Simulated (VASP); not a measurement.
# Ir (Fm-3m) in VASP: a series of runs

The runs below take Ir through single point, with PBEsol.

Program: VASP 6.6.1. These are calculated values, not measurements. Logs are shortened: lines on timing, memory, paths and dates and some standing lists are left out, and cuts for length are marked.

### 1 The cell of the first run

The structure is cubic, space group Fm-3m (No. 225). Conventional cell: a = 3.830 Å, b = 3.830 Å, c = 3.830 Å, α = 90.00°, β = 90.00°, γ = 90.00°. Within 3.6 Å of Ir (site symmetry m-3m) lie 12 Ir at 2.71 Å.

### 2 Single point, PBEsol

File INCAR:

```
SYSTEM = Ir
PREC = Accurate
ENCUT = 500
EDIFF = 1E-6
ISMEAR = 0
SIGMA = 0.1
LREAL = .False.
LASPH = .True.
NELM = 120
ALGO = Normal
ISIF = 2
LWAVE = .False.
LCHARG = .True.
GGA = PS
LELF = .True.
LVHAR = .True.
NBANDS = 10
GGA_COMPAT = .False.
```

File KPOINTS:

```
Automatic mesh
0
Gamma
  8 8 8
  0 0 0
```

File POSCAR:

```
Ir
1.0
    0.0000000000      1.9150000000      1.9150000000
    1.9150000000      0.0000000000      1.9150000000
    1.9150000000      1.9150000000      0.0000000000
Ir
1
Direct
    0.0000000000      0.0000000000      0.0000000000
```

Potentials or basis: VASP PAW PBE potentials, release 64 (Ir).

Run with:

```console
> cat potpaw_PBE.64/Ir/POTCAR > POTCAR
> mpirun -np 1 vasp_std > vasp.out
```

OUTCAR:

```text
SYSTEM = Ir
   PREC = Accurate
   ENCUT = 500
   EDIFF = 1E-6
   ISMEAR = 0
   LREAL = .False.
   LASPH = .True.
   NELM = 120
   ISIF = 2
   GGA = PS

 ion  position               nearest neighbor table
   1  0.000  0.000  0.000-

  LATTYP: Found a face centered cubic cell.
 ALAT       =     3.8300000000

  Lattice vectors:

 A1 = (   0.0000000000,   1.9150000000,   1.9150000000)
 A2 = (   1.9150000000,   0.0000000000,   1.9150000000)
 A3 = (   1.9150000000,   1.9150000000,   0.0000000000)

Analysis of symmetry for initial positions (statically):
=====================================================================
 Subroutine PRICEL returns:
 Original cell was already a primitive cell.

 Routine SETGRP: Setting up the symmetry group for a
 face centered cubic supercell.

 Subroutine GETGRP returns: Found 48 space group operations
 (whereof 48 operations were pure point group operations)
 out of a pool of 48 trial point group operations.

The static configuration has the point symmetry O_h .

Analysis of symmetry for dynamics (positions and initial velocities):
=====================================================================
 Subroutine PRICEL returns:
 Original cell was already a primitive cell.

 Routine SETGRP: Setting up the symmetry group for a
 face centered cubic supercell.

 Subroutine GETGRP returns: Found 48 space group operations
 (whereof 48 operations were pure point group operations)
 out of a pool of 48 trial point group operations.

The dynamic configuration has the point symmetry O_h .

 Subroutine INISYM returns: Found 48 space group operations
 (whereof 48 operations are pure point group operations),
 and found     1 'primitive' translations

----------------------------------------------------------------------------------------

                                     Primitive cell

  volume of cell :      14.0455

  direct lattice vectors                    reciprocal lattice vectors
     0.000000000  1.915000000  1.915000000    -0.261096606  0.261096606  0.261096606
     1.915000000  0.000000000  1.915000000     0.261096606 -0.261096606  0.261096606
     1.915000000  1.915000000  0.000000000     0.261096606  0.261096606 -0.261096606

  length of vectors
     2.708218972  2.708218972  2.708218972     0.452232587  0.452232587  0.452232587

  position of ions in fractional coordinates (direct lattice)
     0.000000000  0.000000000  0.000000000

  ion indices of the primitive-cell ions
   primitive index   ion index
[... 72 lines left out ...]
   NELM   =    120;   NELMIN=  2; NELMDL= -5     # of ELM steps
   EDIFF  = 0.1E-05   stopping-criterion for ELM
   LREAL  =      F    real-space projection
   EDIFFG = 0.1E-04   stopping-criterion for IOM
   NSW    =      0    number of steps for IOM
   IBRION =     -1    ionic relax: 0-MD 1-quasi-New 2-CG
   NFREE  =      0    steps in history (QN), initial steepest desc. (CG)
   ISIF   =      2    stress and relaxation
   ISYM   =      2    0-nonsym 1-usesym 2-fastsym
   POTIM  = 0.5000    time-step for ionic-motion
   TEBEG  =    0.0;   TEEND  =   0.0 temperature during run
   PSTRESS=    0.0 pullay stress
   NELECT =       9.0000    total number of electrons
   NUPDOWN=      -1.0000    fix difference up-down
   EMIN   =  10.00;   EMAX   =-10.00  energy-range for DOS
   EFERMI =   0.00;   METHOD = LEGACY
   ISMEAR =     0;   SIGMA  =   0.10  broadening in eV -4-tet -1-fermi 0-gaus
   EFERMI_NEDOS =   21; number of points for ismear=-14 and -15
   IALGO  =     38    algorithm
   IMIX   =      4    mixing-type and parameters
     AMIX     =   0.40;   BMIX     =  1.00
     AMIX_MAG =   1.60;   BMIX_MAG =  1.00
  volume/ion in A,a.u.               =      14.05        94.78
  Fermi-wavevector in a.u.,A,eV,Ry     =   1.411379  2.667119 27.102667  1.991990
  Thomas-Fermi vector in A             =   2.533236
   LORBIT       =      0    0 simple, 1 ext, 2 COOP (PROOUT), +10 PAW based schemes
   GGA     = PS    functional components
   LHFCALC =     F    Hartree Fock is set to
   AEXX    =    0.0000 exact exchange contribution
   IVDW    =     0    specifies the selected vdW correction
   LEPSILON=     F    determine dielectric tensor
   LRPA    =     F    only Hartree local field effects (RPA)
 non-spin polarized calculation
 Gauss-broadening in eV      SIGMA  =   0.10
  energy-cutoff  :      500.00
  volume of cell :       14.05
 maximum number of plane-waves:       368
   NGX =  9   NGY =  9   NGZ =  9

 number of electron       9.0000000 magnetization

 Free energy of the ion-electron system (eV)
  ---------------------------------------------------
  ext. energy  EPLUGINS =         0.00000000
  ---------------------------------------------------
  free energy    TOTEN  =        -9.74560735 eV

  energy without entropy =       -9.73653888  energy(sigma->0) =       -9.74107312

 E-fermi :  10.4269     XC(G=0): -14.1433

 val. band max:       10.3846472428   @ k =  -0.3750   0.1250   0.0000
 cond. band min:      10.4490591750   @ k =  -0.3750   0.2500   0.0000
 fundamental gap:      0.0644119322
 Fermi energy:        10.4268714421

 k-point     1 :       0.0000    0.0000    0.0000
  band No.  band energies     occupation
      1      -0.8973      2.00000
      2       6.4236      2.00000
      3       6.4236      2.00000
      4       6.4236      2.00000
      5       9.1858      2.00000
      6       9.1858      2.00000
      7      24.6607      0.00000
      8      30.3009      0.00000
      9      30.3009      0.00000
     10      30.3009      0.00000
[... 287 lines left out ...]
 k-point    24 :      -0.3750    0.2500    0.1250
  band No.  band energies     occupation
      1       3.6434      2.00000
      2       5.0658      2.00000
      3       6.6945      2.00000
      4       7.7619      2.00000
      5      10.9629      0.00000
      6      15.5586      0.00000
      7      17.0614      0.00000
      8      26.1481      0.00000
      9      26.3241      0.00000
     10      30.2211      0.00000

 [... further k-points ...]
[... 5 lines left out ...]
  --------------------------------------------------------------------------------------
  -------------------------------------------------------------------------------------
  Total        0.2217269      0.2217269      0.2217269      0.0000000      0.0000000      0.0000000
  in kB       25.2925489     25.2925489     25.2925489      0.0000000      0.0000000      0.0000000
  external PRESSURE =      25.2925489 kB  Pullay stress =       0.0000000 kB

 VOLUME and BASIS-vectors are now :
 -----------------------------------------------------------------------------
  energy-cutoff  :      500.00
  volume of cell :       14.05
      direct lattice vectors                 reciprocal lattice vectors
     0.000000000  1.915000000  1.915000000    -0.261096606  0.261096606  0.261096606
     1.915000000  0.000000000  1.915000000     0.261096606 -0.261096606  0.261096606
     1.915000000  1.915000000  0.000000000     0.261096606  0.261096606 -0.261096606

 POSITION                                       TOTAL-FORCE (eV/Angst)
 -----------------------------------------------------------------------------------
      0.00000      0.00000      0.00000         0.000000     -0.000000      0.000000
 -----------------------------------------------------------------------------------
    total drift:                                0.000000      0.000000      0.000000

  FREE ENERGIE OF THE ION-ELECTRON SYSTEM (eV)
  ---------------------------------------------------
  free  energy   TOTEN  =        -9.7456073534 eV

  energy  without entropy=       -9.7365388836  energy(sigma->0) =       -9.74107312
```

OSZICAR:

```text
N       E                     dE             d eps       ncg     rms          rms(c)
DAV:   1     0.439471476400E+02    0.43947E+02   -0.43609E+03   588   0.800E+02
DAV:   2    -0.963084041646E+01   -0.53578E+02   -0.50612E+02   608   0.190E+02
DAV:   3    -0.103690306510E+02   -0.73819E+00   -0.73456E+00   706   0.265E+01
DAV:   4    -0.103754693535E+02   -0.64387E-02   -0.64379E-02   660   0.230E+00
DAV:   5    -0.103755950941E+02   -0.12574E-03   -0.12574E-03   660   0.299E-01    0.163E+01
DAV:   6    -0.984756458133E+01    0.52803E+00   -0.91054E-01   646   0.116E+01    0.653E+00
DAV:   7    -0.975268728447E+01    0.94877E-01   -0.27595E-01   688   0.581E+00    0.154E+00
DAV:   8    -0.974936375730E+01    0.33235E-02   -0.21786E-03   624   0.482E-01    0.109E+00
DAV:   9    -0.974560617737E+01    0.37576E-02   -0.22084E-03   648   0.680E-01    0.241E-02
DAV:  10    -0.974560557474E+01    0.60262E-06   -0.10744E-05   816   0.330E-02    0.131E-02
DAV:  11    -0.974560736350E+01   -0.17888E-05   -0.79680E-07   472   0.560E-03    0.463E-04
DAV:  12    -0.974560735338E+01    0.10120E-07   -0.21883E-08   322   0.163E-03
   1 F= -.97456074E+01 E0= -.97410731E+01  d E =-.906847E-02
```

stdout:

```text
POSCAR found type information on POSCAR Ir
 POSCAR found :  1 types and       1 ions
 scaLAPACK will be used
 -----------------------------------------------------------------------------
|                                                                             |
|                                                                             |
|     You enforced a specific xc type in the INCAR file but a different       |
|     I HOPE YOU KNOW WHAT YOU ARE DOING!                                     |
|                                                                             |
 -----------------------------------------------------------------------------

 LDA part: xc-table for (Slater+PW92), standard interpolation
 POSCAR, INCAR and KPOINTS ok, starting setup
 FFT: planning ... GRIDC
 FFT: planning ... GRID_SOFT
 FFT: planning ... GRID
 WAVECAR not read
 entering main loop
```

Wall time 6.7 s (1 thread of Intel Xeon (Emerald Rapids), shared host); peak memory 0.13 GiB.

Results:

- Free energy: -9.7456 eV
- Pressure: 2.5 GPa
- Band gap on the k mesh: zero (an odd number of electrons rules out a gap without spin polarisation)

Caveat: the PAW data sets were made with another functional, which shifts forces and pressure a little; spin-orbit coupling is left out, which moves the levels of the heavy elements.

### 3 Single point, PBEsol

File INCAR:

```
  PREC = Accurate
  ENCUT = 560
  EDIFF = 1E-6
  ISMEAR = 0
  SIGMA = 0.1
  LREAL = False
  LASPH = True
  NELM = 120
  ALGO = Normal
  ISIF = 2
  LWAVE = False
  LCHARG = False
  GGA = PS
  NBANDS = 14
  GGA_COMPAT = False
```

File KPOINTS:

```
Automatic mesh
0
Gamma
  18 18 18
```

File POSCAR:

```
Ir
1.0
    0.0000000000      1.9150345145      1.9150345145
    1.9150345145      0.0000000000      1.9150345145
    1.9150345145      1.9150345145      0.0000000000
Ir
1
Direct
    0.0000000000      0.0000000000      0.0000000000
```

Potentials or basis: VASP PAW PBE potentials, release 64 (Ir_sv_GW).

Run with:

```console
> cat potpaw_PBE.64/Ir_sv_GW/POTCAR > POTCAR
> mpirun -np 1 vasp_std > vasp.out
```

OUTCAR:

```text
PREC = Accurate
   ENCUT = 560
   EDIFF = 1E-6
   ISMEAR = 0
   LREAL = False
   LASPH = True
   NELM = 120
   ISIF = 2
   GGA = PS

 ion  position               nearest neighbor table
   1  0.000  0.000  0.000-

  LATTYP: Found a face centered cubic cell.
 ALAT       =     3.8300690290

  Lattice vectors:

 A1 = (   0.0000000000,   1.9150345145,   1.9150345145)
 A2 = (   1.9150345145,   0.0000000000,   1.9150345145)
 A3 = (   1.9150345145,   1.9150345145,   0.0000000000)

Analysis of symmetry for initial positions (statically):
=====================================================================
 Subroutine PRICEL returns:
 Original cell was already a primitive cell.

 Routine SETGRP: Setting up the symmetry group for a
 face centered cubic supercell.

 Subroutine GETGRP returns: Found 48 space group operations
 (whereof 48 operations were pure point group operations)
 out of a pool of 48 trial point group operations.

The static configuration has the point symmetry O_h .

Analysis of symmetry for dynamics (positions and initial velocities):
=====================================================================
 Subroutine PRICEL returns:
 Original cell was already a primitive cell.

 Routine SETGRP: Setting up the symmetry group for a
 face centered cubic supercell.

 Subroutine GETGRP returns: Found 48 space group operations
 (whereof 48 operations were pure point group operations)
 out of a pool of 48 trial point group operations.

The dynamic configuration has the point symmetry O_h .

 Subroutine INISYM returns: Found 48 space group operations
 (whereof 48 operations are pure point group operations),
 and found     1 'primitive' translations

----------------------------------------------------------------------------------------

                                     Primitive cell

  volume of cell :      14.0462

[... 108 lines left out ...]
  Fermi-wavevector in a.u.,A,eV,Ry     =   1.744635  3.296882 41.412741  3.043751
  Thomas-Fermi vector in A             =   2.816477
   LORBIT       =      0    0 simple, 1 ext, 2 COOP (PROOUT), +10 PAW based schemes
   GGA     = PS    functional components
   LHFCALC =     F    Hartree Fock is set to
   AEXX    =    0.0000 exact exchange contribution
   IVDW    =     0    specifies the selected vdW correction
   LEPSILON=     F    determine dielectric tensor
   LRPA    =     F    only Hartree local field effects (RPA)
 non-spin polarized calculation
 Gauss-broadening in eV      SIGMA  =   0.10
  energy-cutoff  :      560.00
  volume of cell :       14.05
 maximum number of plane-waves:       444
 NGX is ok and might be reduce to    24

 number of electron      17.0000000 magnetization

 Free energy of the ion-electron system (eV)
  ---------------------------------------------------
  ext. energy  EPLUGINS =         0.00000000
  ---------------------------------------------------
  free energy    TOTEN  =       -10.40276229 eV

  energy without entropy =      -10.39777570  energy(sigma->0) =      -10.40026900

 E-fermi :  12.9124     XC(G=0): -14.7520

 val. band max:       12.9055539051   @ k =   0.5000   0.2222   0.1111
 cond. band min:      12.9230803914   @ k =   0.3333   0.1111   0.0556
 fundamental gap:      0.0175264864
 Fermi energy:        12.9124261130

 k-point     1 :       0.0000    0.0000    0.0000
  band No.  band energies     occupation
      1     -80.1704      2.00000
      2     -36.5458      2.00000
      3     -36.5458      2.00000
      4     -36.5458      2.00000
      5       1.6252      2.00000
      6       8.9370      2.00000
      7       8.9370      2.00000
      8       8.9370      2.00000
      9      11.6803      2.00000
     10      11.6803      2.00000
     11      26.4411      0.00000
     12      31.9856      0.00000
     13      31.9856      0.00000
     14      31.9856      0.00000
[... 377 lines left out ...]
      1     -80.1375      2.00000
      2     -36.9375      2.00000
      3     -36.6267      2.00000
      4     -36.5913      2.00000
      5       3.8631      2.00000
      6       8.2533      2.00000
      7       9.3982      2.00000
      8       9.4908      2.00000
      9      11.3714      2.00000
     10      12.2472      2.00000
     11      26.6989      0.00000
     12      29.3557      0.00000
     13      34.5376      0.00000
     14      35.7198      0.00000

 [... further k-points ...]
[... 5 lines left out ...]
  --------------------------------------------------------------------------------------
  -------------------------------------------------------------------------------------
  Total       -0.1625232     -0.1625232     -0.1625232      0.0000000      0.0000000      0.0000000
  in kB      -18.5381395    -18.5381395    -18.5381395      0.0000000      0.0000000      0.0000000
  external PRESSURE =     -18.5381395 kB  Pullay stress =       0.0000000 kB

 VOLUME and BASIS-vectors are now :
 -----------------------------------------------------------------------------
  energy-cutoff  :      560.00
  volume of cell :       14.05
      direct lattice vectors                 reciprocal lattice vectors
     0.000000000  1.915034515  1.915034515    -0.261091900  0.261091900  0.261091900
     1.915034515  0.000000000  1.915034515     0.261091900 -0.261091900  0.261091900
     1.915034515  1.915034515  0.000000000     0.261091900  0.261091900 -0.261091900

 POSITION                                       TOTAL-FORCE (eV/Angst)
 -----------------------------------------------------------------------------------
      0.00000      0.00000      0.00000         0.000000      0.000000      0.000000
 -----------------------------------------------------------------------------------
    total drift:                                0.000000     -0.000000     -0.000000

  FREE ENERGIE OF THE ION-ELECTRON SYSTEM (eV)
  ---------------------------------------------------
  free  energy   TOTEN  =       -10.4027622903 eV

  energy  without entropy=      -10.3977757047  energy(sigma->0) =      -10.40026900
```

stdout:

```text
POSCAR found type information on POSCAR Ir
 POSCAR found :  1 types and       1 ions
 scaLAPACK will be used
 -----------------------------------------------------------------------------
|                                                                             |
|                                                                             |
|     You enforced a specific xc type in the INCAR file but a different       |
|     I HOPE YOU KNOW WHAT YOU ARE DOING!                                     |
|                                                                             |
 -----------------------------------------------------------------------------

 LDA part: xc-table for (Slater+PW92), standard interpolation
 POSCAR, INCAR and KPOINTS ok, starting setup
 FFT: planning ... GRIDC
 FFT: planning ... GRID_SOFT
 FFT: planning ... GRID
 WAVECAR not read
 entering main loop
```

It took 38 s on 1 thread of AMD EPYC 7R13 (Zen 3), shared host; peak memory 0.15 GiB.

What came out:

```yaml
Free_energy: -10.4028 eV
Pressure: -1.9 GPa
Band_gap_on_the_k_mesh: zero (an odd number of electrons rules out a gap without spin polarisation)
```

Caveat: the PAW data sets were made with another functional, which shifts forces and pressure a little; spin-orbit coupling is left out, which moves the levels of the heavy elements.

The gap in the log of VASP goes by the Fermi energy; the results here count the filled bands.